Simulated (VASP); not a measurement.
Crystal: Nd2Y2Cl.

```
CELL_PARAMETERS angstrom
-2.38219 2.38219 5.70711
2.38219 -2.38219 5.70711
2.38219 2.38219 -5.70711
ATOMIC_POSITIONS crystal
Nd 0.75000 0.25000 0.50000
Nd 0.25000 0.75000 0.50000
Y 0.37500 0.37500 0.00000
Y 0.62500 0.62500 0.00000
Cl 0.00000 0.00000 0.00000
```

The cell was generated, and may not be a known phase.

```yaml
Program: VASP 6.6.1
Task: relaxation of cell and atoms
Functional: PBE
Potentials_or_basis: VASP PAW PBE potentials, release 64 (Nd_3, Y_sv, Cl), 4f in core
Cutoff: 500 eV
k_mesh: 5 × 5 × 5
Occupations: gaussian, width 0.2 eV
Spin: no spin polarisation
```

At the start: pressure 14.0 GPa; volume 25.91 Å³/atom.

**Question.** How do energy, volume and symmetry change on relaxing?

**Answer.** Over 21 steps the energy falls by 1208.3 meV/atom and the volume is 34.75 Å³/atom (+34.1 %); space group I4/mmm (No. 139, to 0.1 Å) before and after.

Step by step:
```tsv
step	energy change (eV)	largest force (eV/Å)	pressure (GPa)	volume (Å³)
1	0.0000	1.6070	13.95	129.55
2	-2.4277	0.6557	3.03	176.61
3	-2.7335	0.3676	0.49	201.29
4	-2.7546	0.2860	-0.14	209.75
5	-3.0212	0.6515	-0.41	211.80
6	-4.0535	0.9968	-1.47	215.03
7	-5.5450	0.1955	-3.87	209.76
8	-5.4608	0.0173	-3.50	211.81
9	-5.5088	0.0720	-3.66	211.05
10	-5.6565	0.1605	-3.54	204.73
11	-5.7161	0.2198	-3.38	199.73
12	-5.7248	0.2426	-3.28	197.59
13	-5.8832	0.1026	-2.35	189.74
14	-6.0144	0.1541	-0.56	177.59
15	-6.0218	0.2421	0.08	173.97
16	-6.0218	0.2308	0.00	174.43
17	-6.0251	0.2188	-0.03	174.47
18	-6.0329	0.1795	-0.09	174.60
19	-6.0375	0.0826	-0.19	174.83
20	-6.0378	0.1052	-0.17	174.78
21	-6.0414	0.0596	-0.07	173.73
```

Final structure:
```
Nd Y Cl
1.0
    -2.16202    2.16202    9.29179
     2.16202   -2.16202    9.29179
     2.16202    2.16202   -9.29179
Nd Y Cl
2 2 1
Direct
  0.75000 0.25000 0.50000
  0.25000 0.75000 0.50000
  0.40158 0.40158 0.00000
  0.59842 0.59842 0.00000
  0.00000 0.00000 0.00000
```

Caveat: the volume moved by over 15 % at a fixed basis, so the end points are rough; the highest band is partly filled, so the run has too few bands; the run has no spin polarisation; the relaxation stopped at a loose force limit of 0.08 eV/Å, so its end isn't a converged minimum.

The PBE cell relaxation behind this (5 atoms in its input) took 17 min of wall time on one MPI rank of Intel Xeon 6975P-C (Granite Rapids). Launch command: `mpirun -np 1 vasp_std > vasp.out`. The host was shared with other jobs.
